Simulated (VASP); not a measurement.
Here is a VASP 6.6.1 calculation.

File INCAR:

```
ALGO = Normal
EDIFF = 1E-7
EDIFFG = -0.02
ENCUT = 500
GGA_COMPAT = F
IBRION = 2
ISIF = 3
ISMEAR = 1
LASPH = T
LCHARG = F
LREAL = F
LWAVE = F
NELM = 120
NELMIN = 4
NSW = 80
PREC = Accurate
PSTRESS = 400.0
SIGMA = 0.05
```

KPOINTS

```
k-points
0
Gamma
  8 8 8
```

File POSCAR:

```
Y
1.0
    0.0000000000      2.5450000000      2.5450000000
    2.5450000000      0.0000000000      2.5450000000
    2.5450000000      2.5450000000      0.0000000000
Y
1
Direct
    0.0000000000      0.0000000000      0.0000000000
```

Potentials or basis: VASP PAW LDA potentials, release 64 (Y_sv).

Command:

```console
$ cat potpaw_LDA.64/Y_sv/POTCAR > POTCAR
$ mpirun -np 1 vasp_std > vasp.out
```

(1) Estimate the space group after relaxing (to 0.1 Å).

(2) Predict the relaxed cell.

(3) Estimate the band gap on the k mesh.

(4) Predict the relaxed volume.

## Answers

(1) Fm-3m (No. 225).

(2) a = 2.971 Å, b = 2.971 Å, c = 2.971 Å, α = 60.00°, β = 60.00°, γ = 60.00°.

(3) zero (an odd number of electrons rules out a gap without spin polarisation).

(4) 18.53 Å³/atom.

Caveat: the cell is relaxed towards a set pressure, so the run minimises the enthalpy, not the energy; the volume moved by over 15 % at a fixed basis, so the end points are rough.

The LDA cell relaxation behind this took 3.2 min of wall time on one MPI rank of Intel Xeon 8259CL. The host was shared with other jobs.
